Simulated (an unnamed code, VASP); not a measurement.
# Two plane-wave programs on CdTeSe4

The input INCAR:

```
SYSTEM = CdTeSe4
PREC = Accurate
ENCUT = 600
EDIFF = 1E-7
ISMEAR = 0
SIGMA = 0.1
LREAL = .False.
LASPH = .True.
NELM = 60
ALGO = Normal
ISIF = 3
LWAVE = .False.
LCHARG = .False.
GGA = PE
IBRION = 2
NSW = 90
EDIFFG = -0.04
```

File KPOINTS:

```
regular mesh
0
Gamma
  6 6 2
  0 0 0
```

POSCAR

```
CdTeSe4
1.0
    5.5741751300      0.0000000000      0.0000000000
   -2.7870875700      4.8273772700      0.0000000000
    0.0000000000      0.0000000000      7.6706707100
Cd Te Se
1 1 4
Direct
    0.0000000000      0.0000000000      0.0000000000
    0.0000000000      0.0000000000      0.5000000000
    0.3333333300      0.6666666700      0.7053847700
    0.6666666700      0.3333333300      0.7053847700
    0.6666666700      0.3333333300      0.2946152300
    0.3333333300      0.6666666700      0.2946152300
```

Input for the unnamed code:

```yaml
crystal:
  lattice:
    - [5.57417513, 0.0, 0.0]
    - [-2.78708757, 4.82737727, 0.0]
    - [0.0, 0.0, 7.67067071]
  atoms:
    - { symbol: Cd, position: [0.0, 0.0, 0.0] }
    - { symbol: Te, position: [0.0, 0.0, 0.5] }
    - { symbol: Se, position: [0.33333333, 0.66666667, 0.70538477] }
    - { symbol: Se, position: [0.66666667, 0.33333333, 0.70538477] }
    - { symbol: Se, position: [0.66666667, 0.33333333, 0.29461523] }
    - { symbol: Se, position: [0.33333333, 0.66666667, 0.29461523] }
basis:
  ecutwfc: 420
kpoints:
  mp_grid: { grid: [6, 6, 2] }
hamiltonian:
  xc: pbe
scf:
  occupations: { method: gaussian, width: 0.1 }
  lower_state_search: "off"
output:
  forces: true
  stress: true
  eigenvalues: true
relax:
  adjacent_minimum: "off"
  f_tol: 0.04
  max_steps: 70
  cell: { stress_tol: 0.4 }
```

Alike in both runs: task relaxation of cell and atoms; functional PBE; k mesh 6 × 6 × 2; occupations gaussian, width 0.1 eV; no spin polarisation.

```csv
,VASP,unnamed code
version,VASP 6.6.1,unnamed code
potentials or method,"VASP PAW PBE potentials, release 64 (Cd, Te, Se), cutoff 600 eV","scalar-relativistic, plane waves, PAW"
valence electrons in the cell,42,100
```

```csv
,VASP,unnamed code,unnamed code less VASP
"gap on the k mesh at the Fermi level, each at its own relaxed structure (eV)",none,none,-
relaxed volume (Å³/atom),24.18,24.07,-0.107
relaxed cell length with the largest relative difference (Å),7.516,7.494,-0.0219
```

A gap of «none» marks a metal or a gap that the smearing closes. VASP's potentials hold 42 valence electrons a cell and the unnamed code's 100, so a difference there can come from the potentials and not from the codes.

The k mesh is coarse, so the values compare programs but aren't converged. Neither program's run includes spin-orbit coupling. Noted on VASP's run: the volume moved by over 15 %.

Cost of the runs:

|  | unnamed code | VASP |
| --- | --- | --- |
| wall time | 120 s | not given |
| run on | 1 thread | 1 core |
| processor | Intel Xeon at 2.7 GHz | Intel Xeon Platinum 8488C (Sapphire Rapids) |
| launch command | `dft run input.yaml --threads 1 --pin off --max-ram 2560MiB --backend cpu --events-out ev --progress --plain --runs-dir out` | `mpirun -np 1 vasp_std > vasp.out` |

Each run was timed once on a shared host, so it is rough. The unnamed code's time covers its whole relaxation, of 7 steps. The unnamed code was a development build.
